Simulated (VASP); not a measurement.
# Pb in VASP: a series of runs

Pb is run at these levels: PBEsol; tasks: single point.

All numbers are computed with VASP 6.6.1; they aren't measurements. Logs are shortened: lines on timing, memory, paths and dates and some standing lists are left out, and cuts for length are marked.

## (1) The cell of the first run

It takes space group R-3m (No. 166, trigonal). Conventional cell: a = 3.492 Å, b = 3.492 Å, c = 8.520 Å, α = 90.00°, β = 90.00°, γ = 120.00°. Within 4.6 Å of Pb (site symmetry -3m) lie 12 Pb at 3.48 to 3.49 Å.

## (2) Single point, PBEsol

File INCAR:

```
PREC     = Accurate       # precision mode
ENCUT    = 500            # plane-wave cutoff, eV
EDIFF    = 1E-6           # SCF threshold, eV
ISMEAR   = 0              # smearing method
SIGMA    = 0.1            # smearing width, eV
LREAL    = False          # projectors in reciprocal space
LASPH    = True           # aspherical terms in the spheres
NELM     = 120            # most SCF steps
ALGO     = Normal         # electronic algorithm
ISIF     = 2              # what is computed and relaxed
LWAVE    = False          # write WAVECAR
LCHARG   = True           # write CHGCAR
GGA      = PS             # functional
LELF     = True           # ELF
LVHAR    = True         
NBANDS   = 13             # bands
GGA_COMPAT= False
```

File KPOINTS:

```
regular mesh
0
Gamma
  18 18 18
```

File POSCAR:

```
Pb
1.0
    1.7461298404      1.0081285334      2.8401428628
   -1.7461298404      1.0081285334      2.8401428628
    0.0000000000     -2.0162570668      2.8401428628
Pb
1
Direct
    0.0000000000      0.0000000000      0.0000000000
```

Potentials or basis: VASP PAW PBE potentials, release 64 (Pb_d).

On the command line:

```bash
> cat potpaw_PBE.64/Pb_d/POTCAR > POTCAR
> mpirun -np 1 vasp_std > vasp.out
```

OUTCAR:

```text
PREC = Accurate
   ENCUT = 500
   EDIFF = 1E-6
   ISMEAR = 0
   LREAL = False
   LASPH = True
   NELM = 120
   ISIF = 2
   GGA = PS

 ion  position               nearest neighbor table
   1  0.000  0.000  0.000-

  LATTYP: Found a trigonal (rhomboedric) cell.
 ALAT       =     3.4830595804
 COS(alpha) =     0.4973551268

  Lattice vectors:

 A1 = (   1.7461298404,   1.0081285334,   2.8401428628)
 A2 = (  -1.7461298404,   1.0081285334,   2.8401428628)
 A3 = (   0.0000000000,  -2.0162570668,   2.8401428628)

Analysis of symmetry for initial positions (statically):
=====================================================================
 Subroutine PRICEL returns:
 Original cell was already a primitive cell.

 Routine SETGRP: Setting up the symmetry group for a
 trigonal (rhombohedral) supercell.

 Subroutine GETGRP returns: Found 12 space group operations
 (whereof 12 operations were pure point group operations)
 out of a pool of 12 trial point group operations.

The static configuration has the point symmetry D_3d.

Analysis of symmetry for dynamics (positions and initial velocities):
=====================================================================
 Subroutine PRICEL returns:
 Original cell was already a primitive cell.

 Routine SETGRP: Setting up the symmetry group for a
 trigonal (rhombohedral) supercell.

 Subroutine GETGRP returns: Found 12 space group operations
 (whereof 12 operations were pure point group operations)
 out of a pool of 12 trial point group operations.

The dynamic configuration has the point symmetry D_3d.

 Subroutine INISYM returns: Found 12 space group operations
 (whereof 12 operations are pure point group operations),
 and found     1 'primitive' translations

----------------------------------------------------------------------------------------

                                     Primitive cell

  volume of cell :      29.9974

  direct lattice vectors                    reciprocal lattice vectors
     1.746129840  1.008128533  2.840142863     0.286347549  0.165322834  0.117364988
    -1.746129840  1.008128533  2.840142863    -0.286347549  0.165322834  0.117364988
     0.000000000 -2.016257067  2.840142863     0.000000000 -0.330645669  0.117364988

  length of vectors
     3.483059580  3.483059580  3.483059580     0.350857662  0.350857662  0.350857662

  position of ions in fractional coordinates (direct lattice)
     0.000000000  0.000000000  0.000000000

  ion indices of the primitive-cell ions
   primitive index   ion index
                 1           1

----------------------------------------------------------------------------------------

 KPOINTS: regular mesh

Automatic generation of k-mesh.
 Grid dimensions read from file:
 generate k-points for:   18   18   18

 Generating k-lattice:

  Cartesian coordinates                     Fractional coordinates (reciprocal lattice)
     0.015908197  0.009184602  0.006520277     0.055555556 -0.000000000  0.000000000
    -0.015908197  0.009184602  0.006520277    -0.000000000  0.055555556  0.000000000
     0.000000000 -0.018369204  0.006520277     0.000000000  0.000000000  0.055555556

  Length of vectors
     0.019492092  0.019492092  0.019492092

  Shift w.r.t. Gamma in fractional coordinates (k-lattice)
     0.000000000  0.000000000  0.000000000

 Subroutine IBZKPT returns following result:
 ===========================================

 Found    580 irreducible k-points:

 Following reciprocal coordinates:
            Coordinates               Weight
  0.000000  0.000000  0.000000      1.000000
  0.055556 -0.000000  0.000000      6.000000
  0.111111 -0.000000  0.000000      6.000000
  0.166667 -0.000000 -0.000000      6.000000
  0.222222  0.000000  0.000000      6.000000
  0.277778 -0.000000  0.000000      6.000000
[... 16 lines left out ...]
 -0.277778  0.055556 -0.000000     12.000000
 -0.222222  0.055556  0.000000     12.000000
 [... further k-points ...]
   k-points           NKPTS =    580   k-points in BZ     NKDIM =    580   number of bands    NBANDS=     13
   number of dos      NEDOS =    301   number of ions     NIONS =      1
   total plane-waves  NPLWV =  21952
   dimension x,y,z NGX =    28 NGY =   28 NGZ =   28
   dimension x,y,z NGXF=    56 NGYF=   56 NGZF=   56
   ions per type =               1
   NGX,Y,Z   is equivalent  to a cutoff of  13.36, 13.36, 13.36 a.u.
   NGXF,Y,Z  is equivalent  to a cutoff of  26.73, 26.73, 26.73 a.u.
 SYSTEM =  unknown system
   PREC   = accura    normal or accurate (medium, high low for compatibility)
   ISTART =      0    job   : 0-new  1-cont  2-samecut
   ICHARG =      2    charge: 1-file 2-atom 10-const
   ISPIN  =      1    spin polarized calculation?
   LNONCOLLINEAR =      F non collinear calculations
   LSORBIT =      F    spin-orbit coupling
   LASPH  =      T    aspherical Exc in radial PAW
   ENCUT  =  500.0 eV  36.75 Ry    6.06 a.u.   6.35  6.35  6.35*2*pi/ulx,y,z
   NELM   =    120;   NELMIN=  2; NELMDL= -5     # of ELM steps
   EDIFF  = 0.1E-05   stopping-criterion for ELM
   LREAL  =      F    real-space projection
[... 7 lines left out ...]
   TEBEG  =    0.0;   TEEND  =   0.0 temperature during run
   PSTRESS=    0.0 pullay stress
   NELECT =      14.0000    total number of electrons
   NUPDOWN=      -1.0000    fix difference up-down
   EMIN   =  10.00;   EMAX   =-10.00  energy-range for DOS
   EFERMI =   0.00;   METHOD = LEGACY
   ISMEAR =     0;   SIGMA  =   0.10  broadening in eV -4-tet -1-fermi 0-gaus
   EFERMI_NEDOS =   21; number of points for ismear=-14 and -15
   IALGO  =     38    algorithm
   IMIX   =      4    mixing-type and parameters
     AMIX     =   0.40;   BMIX     =  1.00
     AMIX_MAG =   1.60;   BMIX_MAG =  1.00
  volume/ion in A,a.u.               =      30.00       202.43
  Fermi-wavevector in a.u.,A,eV,Ry     =   1.269861  2.399690 21.940037  1.612547
  Thomas-Fermi vector in A             =   2.402880
   LORBIT       =      0    0 simple, 1 ext, 2 COOP (PROOUT), +10 PAW based schemes
   GGA     = PS    functional components
   LHFCALC =     F    Hartree Fock is set to
   AEXX    =    0.0000 exact exchange contribution
   IVDW    =     0    specifies the selected vdW correction
   LEPSILON=     F    determine dielectric tensor
   LRPA    =     F    only Hartree local field effects (RPA)
 non-spin polarized calculation
 Gauss-broadening in eV      SIGMA  =   0.10
  energy-cutoff  :      500.00
  volume of cell :       30.00
 maximum number of plane-waves:       775
 NGX is ok and might be reduce to    28
   NGX = 13   NGY = 13   NGZ = 13

 number of electron      13.9999999 magnetization

 Free energy of the ion-electron system (eV)
  ---------------------------------------------------
  ext. energy  EPLUGINS =         0.00000000
  ---------------------------------------------------
  free energy    TOTEN  =        -3.99715514 eV

  energy without entropy =       -3.99273875  energy(sigma->0) =       -3.99494694

 E-fermi :   7.2623     XC(G=0): -10.3930

 val. band max:        7.2617596335   @ k =  -0.2222   0.3333   0.0556
 cond. band min:       7.2628112436   @ k =  -0.3889   0.4444   0.1111
 fundamental gap:      0.0010516101
 Fermi energy:         7.2622915563

 k-point     1 :       0.0000    0.0000    0.0000
  band No.  band energies     occupation
      1      -9.7751      2.00000
      2      -9.7751      2.00000
      3      -9.7714      2.00000
      4      -9.6275      2.00000
      5      -9.6275      2.00000
      6      -4.6204      2.00000
      7      14.6886      0.00000
      8      14.6886      0.00000
      9      14.7771      0.00000
     10      16.9941      0.00000
     11      18.6723      0.00000
     12      19.7487      0.00000
     13      19.7490      0.00000

 k-point     2 :       0.0556   -0.0000    0.0000
  band No.  band energies     occupation
      1      -9.7749      2.00000
      2      -9.7705      2.00000
      3      -9.7669      2.00000
      4      -9.6279      2.00000
      5      -9.6278      2.00000
      6      -4.5604      2.00000
      7      13.9060      0.00000
      8      14.6128      0.00000
      9      14.6895      0.00000
     10      16.8417      0.00000
     11      19.0446      0.00000
     12      19.8841      0.00000
     13      19.9752      0.00000

 k-point     3 :       0.1111   -0.0000    0.0000
  band No.  band energies     occupation
      1      -9.7755      2.00000
      2      -9.7587      2.00000
      3      -9.7546      2.00000
      4      -9.6276      2.00000
      5      -9.6274      2.00000
      6      -4.3802      2.00000
      7      12.3006      0.00000
      8      14.4084      0.00000
      9      14.4780      0.00000
     10      16.6259      0.00000
     11      19.6338      0.00000
     12      20.2561      0.00000
     13      20.3508      0.00000
[... 305 lines left out ...]
 k-point    23 :      -0.2778    0.0556   -0.0000
  band No.  band energies     occupation
      1      -9.7869      2.00000
      2      -9.7422      2.00000
      3      -9.7341      2.00000
      4      -9.5831      2.00000
      5      -9.5506      2.00000
      6      -2.8795      2.00000
      7       6.6840      2.00000
      8      12.3801      0.00000
      9      13.8322      0.00000
     10      16.5814      0.00000
     11      17.8392      0.00000
     12      18.9767      0.00000
     13      20.4212      0.00000

 k-point    24 :      -0.2222    0.0556    0.0000
  band No.  band energies     occupation
      1      -9.7827      2.00000
      2      -9.7362      2.00000
      3      -9.7294      2.00000
      4      -9.6148      2.00000
      5      -9.5789      2.00000
      6      -3.4435      2.00000
      7       8.2724      0.00000
      8      12.6234      0.00000
      9      14.2199      0.00000
     10      16.6807      0.00000
     11      18.3985      0.00000
     12      19.3255      0.00000
     13      20.9627      0.00000

 [... further k-points ...]

------------------------ aborting loop because EDIFF is reached ----------------------------------------

  FORCE on cell =-STRESS in cart. coord.  units (eV):
  Direction    XX          YY          ZZ          XY          YZ          ZX
  --------------------------------------------------------------------------------------
  -------------------------------------------------------------------------------------
  Total       -0.0153291     -0.0153291     -0.0128244      0.0000000      0.0000000     -0.0000000
  in kB       -0.8187356     -0.8187356     -0.6849583      0.0000000      0.0000000     -0.0000000
  external PRESSURE =      -0.7741432 kB  Pullay stress =       0.0000000 kB

 VOLUME and BASIS-vectors are now :
 -----------------------------------------------------------------------------
  energy-cutoff  :      500.00
  volume of cell :       30.00
      direct lattice vectors                 reciprocal lattice vectors
     1.746129840  1.008128533  2.840142863     0.286347549  0.165322834  0.117364988
    -1.746129840  1.008128533  2.840142863    -0.286347549  0.165322834  0.117364988
     0.000000000 -2.016257067  2.840142863     0.000000000 -0.330645669  0.117364988

 POSITION                                       TOTAL-FORCE (eV/Angst)
 -----------------------------------------------------------------------------------
      0.00000      0.00000      0.00000        -0.000000      0.000000     -0.000000
 -----------------------------------------------------------------------------------
    total drift:                               -0.000000      0.000000     -0.000000

  FREE ENERGIE OF THE ION-ELECTRON SYSTEM (eV)
  ---------------------------------------------------
  free  energy   TOTEN  =        -3.9971551356 eV

  energy  without entropy=       -3.9927387450  energy(sigma->0) =       -3.99494694
```

Wall time 3.4 min (1 thread of Intel Xeon (Emerald Rapids), shared host); peak memory 0.32 GiB.

What came out:

| Item | Value |
| --- | --- |
| Free energy | -3.9972 eV |
| Pressure | -0.1 GPa |
| Band gap on the k mesh | zero (bands 7 and 8 overlap by 9.05 eV) |

Caveat: the PAW data sets were made with another functional, which shifts forces and pressure a little; spin-orbit coupling is left out, which moves the levels of the heavy elements.

## (3) Single point, PBEsol

File INCAR:

```
SYSTEM = Pb
PREC = Accurate
ENCUT = 500
EDIFF = 1E-6
ISMEAR = 0
SIGMA = 0.1
LREAL = .FALSE.
LASPH = .TRUE.
NELM = 120
ALGO = Normal
ISIF = 2
LWAVE = .FALSE.
LCHARG = .FALSE.
GGA = PS
NBANDS = 21
GGA_COMPAT = .FALSE.
```

File KPOINTS:

```
regular mesh
0
G
  14 14 8
  0 0 0
```

File POSCAR:

```
Pb
1.0
    2.9730102073     -1.7467108862     -0.4931389470
    2.9730102073      1.7467108862     -0.4931389470
   -3.0589955719      0.0000000000      6.2891036342
Pb
2
Direct
    0.0000000000      0.0000000000      0.2500000000
    1.0000000000      1.0000000000      0.7500000000
```

Potentials or basis: VASP PAW PBE potentials, release 64 (Pb_d).

On the command line:

```bash
> cat potpaw_PBE.64/Pb_d/POTCAR > POTCAR
> mpirun -np 1 vasp_std > vasp.out
```

It took 8.9 min on 1 thread of Oxide Virtual Turin-like, shared host; peak memory 0.47 GiB.

The run converged. Its results:

```yaml
Free_energy: -8.0068 eV
Pressure: -0.1 GPa
Band_gap_on_the_k_mesh: zero (bands 14 and 15 overlap by 7.24 eV)
```

Levels at points of the mesh, in eV from the Fermi level:
```csv
k point,band 12,band 13,band 14,band 15,band 16,band 17
"(0.00, 0.00, 0.00)",-8.20,-4.31,5.57,5.66,7.42,7.47
"(0.50, 0.00, 0.00)",-6.77,-4.31,-3.38,2.01,2.06,5.38
"(0.50, 0.50, 0.00)",-6.71,-4.31,-3.33,1.96,1.98,5.31
"(0.00, 0.00, 0.50)",-10.66,0.70,0.70,6.40,6.40,6.45
"(0.50, 0.00, 0.50)",-7.85,-2.52,-2.52,0.97,0.97,3.43
"(0.50, 0.50, 0.50)",-7.82,-2.54,-2.54,1.04,1.04,3.36
```

Caveat: the PAW data sets were made with another functional, which shifts forces and pressure a little; spin-orbit coupling is left out, which moves the levels of the heavy elements.
